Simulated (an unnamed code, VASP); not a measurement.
ZnO2: VASP beside the unnamed code

File INCAR:

```
SYSTEM = ZnO2
  PREC = Accurate
  ENCUT = 600
  EDIFF = 1E-6
  ISMEAR = 0
  SIGMA = 0.05
  LREAL = .False.
  LASPH = .True.
  NELM = 120
  ALGO = Normal
  ISIF = 2
  LWAVE = .False.
  LCHARG = .False.
  GGA = PS
  NBANDS = 60
  GGA_COMPAT = .False.
```

The input KPOINTS:

```
regular mesh
0
Gamma
  6 6 6
  0 0 0
```

The input POSCAR:

```
ZnO2
1.0
    4.7523192480      0.2964629710      0.2964629710
    0.2964629710      4.7523192480      0.2964629710
    0.2964629710      0.2964629710      4.7523192480
Zn O
4 8
Direct
    0.0000000000      0.5000000000      0.5000000000
    0.5000000000      0.5000000000      0.0000000000
    0.5000000000      0.0000000000      0.5000000000
    0.0000000000      0.0000000000      0.0000000000
    0.4124604578      0.0875395422      0.9124604578
    0.0875395422      0.9124604578      0.4124604578
    0.9124604578      0.4124604578      0.0875395422
    0.5875395422      0.5875395422      0.5875395422
    0.4124604578      0.4124604578      0.4124604578
    0.0875395422      0.5875395422      0.9124604578
    0.9124604578      0.0875395422      0.5875395422
    0.5875395422      0.9124604578      0.0875395422
```

Input for the unnamed code:

```yaml
crystal:
  lattice:
    - [4.752319248, 0.296462971, 0.296462971]
    - [0.296462971, 4.752319248, 0.296462971]
    - [0.296462971, 0.296462971, 4.752319248]
  atoms:
    - { symbol: Zn, position: [0.0, 0.5, 0.5] }
    - { symbol: Zn, position: [0.5, 0.5, 0.0] }
    - { symbol: Zn, position: [0.5, 0.0, 0.5] }
    - { symbol: Zn, position: [0.0, 0.0, 0.0] }
    - { symbol: O, position: [0.4124604578, 0.0875395422, 0.9124604578] }
    - { symbol: O, position: [0.0875395422, 0.9124604578, 0.4124604578] }
    - { symbol: O, position: [0.9124604578, 0.4124604578, 0.0875395422] }
    - { symbol: O, position: [0.5875395422, 0.5875395422, 0.5875395422] }
    - { symbol: O, position: [0.4124604578, 0.4124604578, 0.4124604578] }
    - { symbol: O, position: [0.0875395422, 0.5875395422, 0.9124604578] }
    - { symbol: O, position: [0.9124604578, 0.0875395422, 0.5875395422] }
    - { symbol: O, position: [0.5875395422, 0.9124604578, 0.0875395422] }
basis:
  ecutwfc: 520.0
kpoints:
  mp_grid: { grid: [6, 6, 6] }
hamiltonian:
  xc: pbesol
scf:
  occupations: { method: gaussian, width: 0.05 }
output:
  forces: true
  stress: true
  eigenvalues: true
```

Alike in both runs: task single point; functional PBEsol; k mesh 6 × 6 × 6; occupations gaussian, width 0.05 eV; no spin polarisation.

|  | VASP | unnamed code |
| --- | --- | --- |
| version | VASP 6.6.1 | unnamed code |
| potentials or method | VASP PAW PBE potentials, release 64 (Zn, O) | scalar-relativistic, plane waves, PAW |
| plane-wave cutoff (eV) | 600 | 520 |
| valence electrons in the cell | 96 | 96 |

```tsv
	VASP	unnamed code	unnamed code less VASP
gap on the k mesh at the Fermi level (eV)	none	none	-
pressure (GPa)	20.2	18.8	-1.38
traceless stress, the component that is largest in VASP (GPa)	-12.82	-12.73	+0.095
rms of the force components (eV/Å)	1.103	0.999	-0.1042
```

VASP's potentials were made for PBE, not for PBEsol. Atom by atom the forces differ by 0.111 eV/Å (rms over components). A gap of «none» marks a metal or a gap that the smearing closes.

Cost of the runs:

|  | VASP | unnamed code |
| --- | --- | --- |
| wall time | not given | 6.9 s |
| run on | 1 core | 4 threads |
| processor | virtual AMD Turin | Intel Xeon Platinum 8259CL (Skylake/Cascade Lake) |
| launch command | `mpirun -np 1 vasp_std > vasp.out` | `dft run input.yaml --threads 4 --pin off --max-ram 8192MiB --backend cpu --events-out ev --progress --plain --runs-dir out` |

Each time is that of a single run on a host shared with other jobs, which can slow it. A time includes anything else that the run computed. The unnamed code was a development build. These times show the scale of the cost.
